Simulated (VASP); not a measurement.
# Pr2SbSe2: single point with PBE

Pr2SbSe2:

```
Pr Sb Se
1.0
     4.46564    0.00000    0.00000
    -2.23282    3.86735    0.00000
     0.00000    0.00000    7.41198
Pr Sb Se
2 1 2
Direct
  0.33333 0.66667 0.24900
  0.66667 0.33333 0.75100
  0.00000 0.00000 0.00000
  0.66667 0.33333 0.39100
  0.33333 0.66667 0.60900
```

The cell was built from a structure type or drawn by symmetry, and may not be a known phase.

* Program: VASP 6.6.1
* Task: single point
* Functional: PBE
* Potentials or basis: VASP PAW PBE potentials, release 64 (Pr, Sb, Se)
* Cutoff: 520 eV
* k mesh: 6 × 6 × 4
* Occupations: gaussian, width 0.1 eV
* Spin: no spin polarisation

```json
{"Pressure": "10.9 GPa", "Largest force": "2.009 eV/Å", "Band gap on the k mesh": "zero (an odd number of electrons rules out a gap without spin polarisation)"}
```

Forces on the atoms (eV/Å):
```
Pr   0.000  0.000 -1.406
Pr   0.000  0.000  1.406
Sb   0.000  0.000  0.000
Se   0.000  0.000 -2.009
Se   0.000  0.000  2.009
```

Stress tensor (GPa, compression positive):
```
 9.07  0.00  0.00
 0.00  9.07  0.00
 0.00  0.00 14.59
```

Levels at points of the mesh, in eV from the Fermi level:
| k point | band 17 | band 18 | band 19 | band 20 | band 21 | band 22 | band 23 | band 24 | band 25 | band 26 |
| --- | --- | --- | --- | --- | --- | --- | --- | --- | --- | --- |
| (0.00, 0.00, 0.00) | -3.17 | -0.81 | -0.81 | -0.71 | -0.07 | 0.07 | 0.07 | 0.16 | 0.18 | 0.18 |
| (0.50, 0.00, 0.00) | -2.14 | -1.55 | -1.24 | -0.93 | -0.04 | -0.01 | 0.04 | 0.08 | 0.09 | 0.11 |
| (0.00, 0.00, 0.50) | -1.87 | -1.50 | -0.89 | -0.89 | -0.06 | 0.12 | 0.12 | 0.12 | 0.12 | 0.13 |
| (0.50, 0.00, 0.50) | -1.64 | -1.62 | -1.27 | -1.13 | -0.05 | 0.00 | 0.02 | 0.08 | 0.10 | 0.11 |

Wall time 2.6 min on 1 thread of Intel(R) Xeon(R) 6975P-C (Granite Rapids) (shared host), peak memory 0.31 GiB.

Caveat: the cell stands under pressure; spin-orbit coupling is left out, which moves the levels of the heavy elements; the run has no spin polarisation; semilocal functionals describe open f shells poorly, which spoils levels, moments and volumes; forces of over 1 eV/Å act on the atoms, so gaps and moduli don't describe the material at rest. Spin polarisation is off, so any magnetic state and its effect on volume and gap are missing.
